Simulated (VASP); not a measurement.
The system is BiAs3P4.

```
Bi As P
1.0
     6.02740    0.00000    0.00000
     0.00000    6.02740    0.00000
     0.00000    0.00000    6.02740
Bi As P
1 3 4
Direct
  0.00000 0.00000 0.00000
  0.00000 0.50000 0.00000
  0.00000 0.00000 0.50000
  0.50000 0.00000 0.00000
  0.76292 0.23708 0.76292
  0.23708 0.76292 0.76292
  0.76292 0.76292 0.23708
  0.23708 0.23708 0.23708
```

| Quantity | Value |
| --- | --- |
| Program | VASP 6.6.1 |
| Task | relaxation of cell and atoms |
| Functional | PBEsol |
| Potentials or basis | VASP PAW PBE potentials, release 64 (Bi_d, As, P) |
| Cutoff | 600 eV |
| k mesh | 4 × 4 × 4 |
| Occupations | fermi-dirac, width 0.03 eV |
| Spin | no spin polarisation |

At the start: pressure 6.7 GPa; volume 27.37 Å³/atom.

Where does the relaxation end?

Over 10 steps the energy falls by 68.2 meV/atom and the volume is 29.79 Å³/atom (+8.8 %); space group P-43m (No. 215, to 0.1 Å) before and after.

The path:
```
step  energy change (eV)  largest force (eV/Å)  pressure (GPa)  volume (Å³)
   1              0.0000                1.4558            6.68       218.97
   2             -0.3188                0.6088           -3.34       257.16
   3             -0.5430                0.0433           -0.17       241.02
   4             -0.5431                0.0672           -0.05       240.57
   5             -0.5439                0.0574           -0.04       240.16
   6             -0.5455                0.0290            0.02       238.93
   7             -0.5446                0.0207            0.13       236.50
   8             -0.5457                0.0113            0.05       238.10
   9             -0.5456                0.0215           -0.10       238.64
  10             -0.5458                0.0000            0.00       238.29
```

Final structure:
```xyz
8
Lattice="6.1997 0.0000 0.0000 0.0000 6.1997 0.0000 0.0000 0.0000 6.1997" Properties=species:S:1:pos:R:3 pbc="T T T"
Bi    0.0000    0.0000    0.0000
As    0.0000    3.0998    0.0000
As    0.0000    0.0000    3.0998
As    3.0998    0.0000    0.0000
P     4.6947    1.5050    4.6947
P     1.5050    4.6947    4.6947
P     4.6947    4.6947    1.5050
P     1.5050    1.5050    1.5050
```

Caveat: the PAW data sets were made with another functional, which shifts forces and pressure a little.

The PBEsol cell relaxation behind this (8 atoms in its input) took 12 min (wall time) on one MPI rank of Intel Xeon 8481C. Command: `mpirun -np 1 vasp_std > vasp.out`. The host was shared, so the time is rough.
